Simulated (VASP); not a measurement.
# Ga2GeSe2 (P-4m2) in VASP: single point with PBE

Aim: the single point of Ga2GeSe2 with PBE.

All numbers are computed with VASP 6.6.1; they aren't measurements. Logs are shortened: lines on timing, memory, paths and dates and some standing lists are left out, and cuts for length are marked.

**1. The cell of the first run**

The structure is tetragonal, space group P-4m2 (No. 115). Conventional cell: a = 4.615 Å, b = 4.615 Å, c = 6.195 Å, α = 90.00°, β = 90.00°, γ = 90.00°. Within 3.6 Å of Ga (site symmetry 2mm) lie 2 Ge at 2.75 Å and 4 Se at 2.75 to 2.81 Å. Ge (site symmetry -4m2) has 4 Ga at 2.75 Å and 6 Se at 3.10 to 3.26 Å within 3.6 Å. Se (site symmetry -4m2) has 4 Ga at 2.75 Å and 4 Ge at 3.26 Å within 3.6 Å. Within 3.7 Å of Se (site symmetry -4m2) lie 4 Ga at 2.81 Å and 2 Ge at 3.10 Å.

The cell was generated, and may not be a known phase.

**2. Single point, PBE**

The input, INCAR:

```
SYSTEM = Ga2GeSe2
PREC = Accurate ; ENCUT = 500
EDIFF = 1E-6 ; ISMEAR = 0
SIGMA = 0.15 ; LREAL = .FALSE.
LASPH = .TRUE. ; NELM = 120
ALGO = Normal ; ISIF = 2
LWAVE = .FALSE. ; LCHARG = .FALSE.
GGA = PE ; NBANDS = 34
GGA_COMPAT = .FALSE.
```

The input, KPOINTS:

```
regular mesh
0
G
  3 3 2
  0 0 0
```

The input, POSCAR:

```
Ga2GeSe2
1.0
    4.6146445404      0.0000000000      0.0000000000
    0.0000000000      4.6146445404      0.0000000000
    0.0000000000      0.0000000000      6.1948520177
Ga Ge Se
2 1 2
Direct
    0.0000000000      0.5000000000      0.2419702112
    0.5000000000      0.0000000000      0.7580297888
    0.5000000000      0.5000000000      0.0000000000
    0.0000000000      0.0000000000      0.0000000000
    0.5000000000      0.5000000000      0.5000000000
```

Potentials or basis: VASP PAW PBE potentials, release 64 (Ga_d, Ge_d, Se).

The run is started by

```bash
cat potpaw_PBE.64/Ga_d/POTCAR potpaw_PBE.64/Ge_d/POTCAR potpaw_PBE.64/Se/POTCAR > POTCAR
mpirun -np 1 vasp_std > vasp.out
```

OUTCAR:

```text
SYSTEM = Ga2GeSe2
   PREC = Accurate
   ENCUT = 500
   EDIFF = 1E-6
   ISMEAR = 0
   LREAL = .FALSE.
   LASPH = .TRUE.
   NELM = 120
   ISIF = 2
   GGA = PE

 ion  position               nearest neighbor table
   1  0.000  0.500  0.242-   3 2.75   4 2.75   4 2.75   3 2.75   5 2.81   5 2.81
   2  0.500  0.000  0.758-   3 2.75   4 2.75   3 2.75   4 2.75   5 2.81   5 2.81
   3  0.500  0.500  0.000-   1 2.75   2 2.75   2 2.75   1 2.75
   4  0.000  0.000  0.000-   1 2.75   2 2.75   1 2.75   2 2.75
   5  0.500  0.500  0.500-   1 2.81   2 2.81   2 2.81   1 2.81

  LATTYP: Found a simple tetragonal cell.
 ALAT       =     4.6146445404
 C/A-ratio  =     1.3424331958

  Lattice vectors:

 A1 = (   4.6146445404,   0.0000000000,   0.0000000000)
 A2 = (   0.0000000000,   4.6146445404,   0.0000000000)
 A3 = (   0.0000000000,   0.0000000000,   6.1948520177)

Analysis of symmetry for initial positions (statically):
=====================================================================
 Subroutine PRICEL returns:
 Original cell was already a primitive cell.

 Routine SETGRP: Setting up the symmetry group for a
 simple tetragonal supercell.

 Subroutine GETGRP returns: Found  8 space group operations
 (whereof  8 operations were pure point group operations)
 out of a pool of 16 trial point group operations.

The static configuration has the point symmetry D_2d.

Analysis of symmetry for dynamics (positions and initial velocities):
=====================================================================
 Subroutine PRICEL returns:
 Original cell was already a primitive cell.

 Routine SETGRP: Setting up the symmetry group for a
 simple tetragonal supercell.

 Subroutine GETGRP returns: Found  8 space group operations
 (whereof  8 operations were pure point group operations)
 out of a pool of 16 trial point group operations.

The dynamic configuration has the point symmetry D_2d.

 Subroutine INISYM returns: Found  8 space group operations
 (whereof  8 operations are pure point group operations),
 and found     1 'primitive' translations

----------------------------------------------------------------------------------------

                                     Primitive cell

  volume of cell :     131.9190

  direct lattice vectors                    reciprocal lattice vectors
     4.614644540  0.000000000  0.000000000     0.216701415  0.000000000  0.000000000
     0.000000000  4.614644540  0.000000000     0.000000000  0.216701415  0.000000000
     0.000000000  0.000000000  6.194852018     0.000000000  0.000000000  0.161424356

  length of vectors
     4.614644540  4.614644540  6.194852018     0.216701415  0.216701415  0.161424356

  position of ions in fractional coordinates (direct lattice)
     0.000000000  0.500000000  0.241970211
     0.500000000  0.000000000  0.758029789
     0.500000000  0.500000000  0.000000000
     0.000000000  0.000000000  0.000000000
     0.500000000  0.500000000  0.500000000

  ion indices of the primitive-cell ions
   primitive index   ion index
                 1           1
                 2           2
                 3           3
                 4           4
                 5           5

----------------------------------------------------------------------------------------

 KPOINTS: regular mesh

Automatic generation of k-mesh.
 Grid dimensions read from file:
 generate k-points for:    3    3    2

 Generating k-lattice:

  Cartesian coordinates                     Fractional coordinates (reciprocal lattice)
     0.072233805  0.000000000  0.000000000     0.333333333  0.000000000  0.000000000
     0.000000000  0.072233805  0.000000000     0.000000000  0.333333333  0.000000000
     0.000000000  0.000000000  0.080712178     0.000000000  0.000000000  0.500000000

  Length of vectors
     0.072233805  0.072233805  0.080712178

  Shift w.r.t. Gamma in fractional coordinates (k-lattice)
     0.000000000  0.000000000  0.000000000

 Subroutine IBZKPT returns following result:
 ===========================================

 Found      6 irreducible k-points:

 Following reciprocal coordinates:
            Coordinates               Weight
  0.000000  0.000000  0.000000      1.000000
  0.333333  0.000000  0.000000      4.000000
  0.333333  0.333333  0.000000      4.000000
  0.000000  0.000000  0.500000      1.000000
  0.333333  0.000000  0.500000      4.000000
  0.333333  0.333333  0.500000      4.000000
   k-points           NKPTS =      6   k-points in BZ     NKDIM =      6   number of bands    NBANDS=     34
   number of dos      NEDOS =    301   number of ions     NIONS =      5
   total plane-waves  NPLWV =  62208
   dimension x,y,z NGX =    36 NGY =   36 NGZ =   48
   dimension x,y,z NGXF=    72 NGYF=   72 NGZF=   96
   ions per type =               2   1   2
   NGX,Y,Z   is equivalent  to a cutoff of  12.97, 12.97, 12.88 a.u.
   NGXF,Y,Z  is equivalent  to a cutoff of  25.94, 25.94, 25.76 a.u.
 SYSTEM =  Ga2GeSe2
   PREC   = accura    normal or accurate (medium, high low for compatibility)
   ISTART =      0    job   : 0-new  1-cont  2-samecut
   ICHARG =      2    charge: 1-file 2-atom 10-const
   ISPIN  =      1    spin polarized calculation?
   LNONCOLLINEAR =      F non collinear calculations
   LSORBIT =      F    spin-orbit coupling
   LASPH  =      T    aspherical Exc in radial PAW
   ENCUT  =  500.0 eV  36.75 Ry    6.06 a.u.   8.41  8.41 11.29*2*pi/ulx,y,z
   NELM   =    120;   NELMIN=  2; NELMDL= -5     # of ELM steps
   EDIFF  = 0.1E-05   stopping-criterion for ELM
   LREAL  =      F    real-space projection
   EDIFFG = 0.1E-04   stopping-criterion for IOM
   NSW    =      0    number of steps for IOM
   IBRION =     -1    ionic relax: 0-MD 1-quasi-New 2-CG
   NFREE  =      0    steps in history (QN), initial steepest desc. (CG)
   ISIF   =      2    stress and relaxation
   ISYM   =      2    0-nonsym 1-usesym 2-fastsym
   POTIM  = 0.5000    time-step for ionic-motion
   TEBEG  =    0.0;   TEEND  =   0.0 temperature during run
   PSTRESS=    0.0 pullay stress
   NELECT =      52.0000    total number of electrons
   NUPDOWN=      -1.0000    fix difference up-down
   EMIN   =  10.00;   EMAX   =-10.00  energy-range for DOS
   EFERMI =   0.00;   METHOD = LEGACY
   ISMEAR =     0;   SIGMA  =   0.15  broadening in eV -4-tet -1-fermi 0-gaus
   EFERMI_NEDOS =   21; number of points for ismear=-14 and -15
   IALGO  =     38    algorithm
   IMIX   =      4    mixing-type and parameters
     AMIX     =   0.40;   BMIX     =  1.00
     AMIX_MAG =   1.60;   BMIX_MAG =  1.00
  volume/ion in A,a.u.               =      26.38       178.05
  Fermi-wavevector in a.u.,A,eV,Ry     =   1.200347  2.268327 19.603721  1.440833
  Thomas-Fermi vector in A             =   2.336185
   LORBIT       =      0    0 simple, 1 ext, 2 COOP (PROOUT), +10 PAW based schemes
   GGA     = PE    functional components
   LHFCALC =     F    Hartree Fock is set to
   AEXX    =    0.0000 exact exchange contribution
   IVDW    =     0    specifies the selected vdW correction
   LEPSILON=     F    determine dielectric tensor
   LRPA    =     F    only Hartree local field effects (RPA)
 non-spin polarized calculation
 Gauss-broadening in eV      SIGMA  =   0.15
  energy-cutoff  :      500.00
  volume of cell :      131.92
 maximum number of plane-waves:      3364
 NGX is ok and might be reduce to    36

 number of electron      52.0000013 magnetization

 Free energy of the ion-electron system (eV)
  ---------------------------------------------------
  ext. energy  EPLUGINS =         0.00000000
  ---------------------------------------------------
  free energy    TOTEN  =       -17.24858795 eV

  energy without entropy =      -17.21744941  energy(sigma->0) =      -17.23301868

 E-fermi :   3.1730     XC(G=0):  -9.0301

 val. band max:        3.0232561703   @ k =   0.3333   0.3333   0.5000
 cond. band min:       3.2631218101   @ k =   0.3333   0.0000   0.0000
 fundamental gap:      0.2398656398
 Fermi energy:         3.1730377189

 k-point     1 :       0.0000    0.0000    0.0000
  band No.  band energies     occupation
      1     -21.6463      2.00000
      2     -21.6410      2.00000
      3     -21.6410      2.00000
      4     -21.6359      2.00000
      5     -21.6349      2.00000
      6     -11.8323      2.00000
[... 26 lines left out ...]
     33       6.8553      0.00000
     34       9.6840      0.00000

 k-point     2 :       0.3333    0.0000    0.0000
  band No.  band energies     occupation
      1     -21.6456      2.00000
      2     -21.6414      2.00000
      3     -21.6410      2.00000
      4     -21.6362      2.00000
      5     -21.6346      2.00000
      6     -11.8189      2.00000
[... 26 lines left out ...]
     33       8.1250      0.00000
     34       8.4393      0.00000

 k-point     3 :       0.3333    0.3333    0.0000
  band No.  band energies     occupation
      1     -21.6449      2.00000
      2     -21.6414      2.00000
      3     -21.6414      2.00000
      4     -21.6366      2.00000
      5     -21.6343      2.00000
      6     -11.8290      2.00000
[... 26 lines left out ...]
     33       8.6336      0.00000
     34       9.1597      0.00000

 k-point     4 :       0.0000    0.0000    0.5000
  band No.  band energies     occupation
      1     -21.6463      2.00000
      2     -21.6410      2.00000
      3     -21.6410      2.00000
      4     -21.6359      2.00000
      5     -21.6348      2.00000
      6     -11.7986      2.00000
[... 26 lines left out ...]
     33       7.2283      0.00000
     34       9.3459      0.00000

 k-point     5 :       0.3333    0.0000    0.5000
  band No.  band energies     occupation
      1     -21.6456      2.00000
      2     -21.6414      2.00000
      3     -21.6410      2.00000
      4     -21.6362      2.00000
      5     -21.6344      2.00000
      6     -11.8117      2.00000
[... 26 lines left out ...]
     33       8.8183      0.00000
     34       9.2000      0.00000

 k-point     6 :       0.3333    0.3333    0.5000
  band No.  band energies     occupation
      1     -21.6449      2.00000
      2     -21.6414      2.00000
      3     -21.6414      2.00000
      4     -21.6366      2.00000
      5     -21.6341      2.00000
      6     -11.8264      2.00000
[... 26 lines left out ...]
     33       8.5687      0.00000
     34       9.2138      0.00000

------------------------ aborting loop because EDIFF is reached ----------------------------------------

  FORCE on cell =-STRESS in cart. coord.  units (eV):
  Direction    XX          YY          ZZ          XY          YZ          ZX
  --------------------------------------------------------------------------------------
  -------------------------------------------------------------------------------------
  Total       -0.2541024     -0.2541024      0.4429881      0.0000000      0.0000000      0.0000000
  in kB       -3.0861137     -3.0861137      5.3801603      0.0000000      0.0000000      0.0000000
  external PRESSURE =      -0.2640224 kB  Pullay stress =       0.0000000 kB

 VOLUME and BASIS-vectors are now :
 -----------------------------------------------------------------------------
  energy-cutoff  :      500.00
  volume of cell :      131.92
      direct lattice vectors                 reciprocal lattice vectors
     4.614644540  0.000000000  0.000000000     0.216701415  0.000000000  0.000000000
     0.000000000  4.614644540  0.000000000     0.000000000  0.216701415  0.000000000
     0.000000000  0.000000000  6.194852018     0.000000000  0.000000000  0.161424356

 POSITION                                       TOTAL-FORCE (eV/Angst)
 -----------------------------------------------------------------------------------
      0.00000      2.30732      1.49897        -0.000000      0.000000     -0.013183
      2.30732      0.00000      4.69588        -0.000000      0.000000      0.013183
      2.30732      2.30732      0.00000         0.000000     -0.000000      0.000000
      0.00000      0.00000      0.00000        -0.000000      0.000000      0.000000
      2.30732      2.30732      3.09743        -0.000000      0.000000      0.000000
 -----------------------------------------------------------------------------------
    total drift:                                0.000000      0.000000     -0.000000

  FREE ENERGIE OF THE ION-ELECTRON SYSTEM (eV)
  ---------------------------------------------------
  free  energy   TOTEN  =       -17.2485879535 eV

  energy  without entropy=      -17.2174494127  energy(sigma->0) =      -17.23301868
```

Run time: 26 s. Hardware: 1 thread of Intel Xeon (Emerald Rapids), shared host; peak memory 0.24 GiB.

Results:

| Quantity | Value |
| --- | --- |
| Free energy | -17.2486 eV |
| Pressure | 0.0 GPa |
| Largest force | 0.013 eV/Å |
| Band gap on the k mesh | zero (bands 26 and 27 overlap by 0.84 eV) |

Forces in eV/Å, atoms in the order of the input:
```
Ga   0.000  0.000 -0.013
Ga   0.000  0.000  0.013
Ge   0.000  0.000  0.000
Se   0.000  0.000  0.000
Se   0.000  0.000  0.000
```

Stress tensor (GPa, compression positive):
```
-0.31  0.00  0.00
 0.00 -0.31  0.00
 0.00  0.00  0.54
```

Caveat: the k points lie up to 0.51 Å⁻¹ apart, too coarse for converged energies and pressures of a metal.

The gap in the log of VASP goes by the Fermi energy; the results here count the filled bands.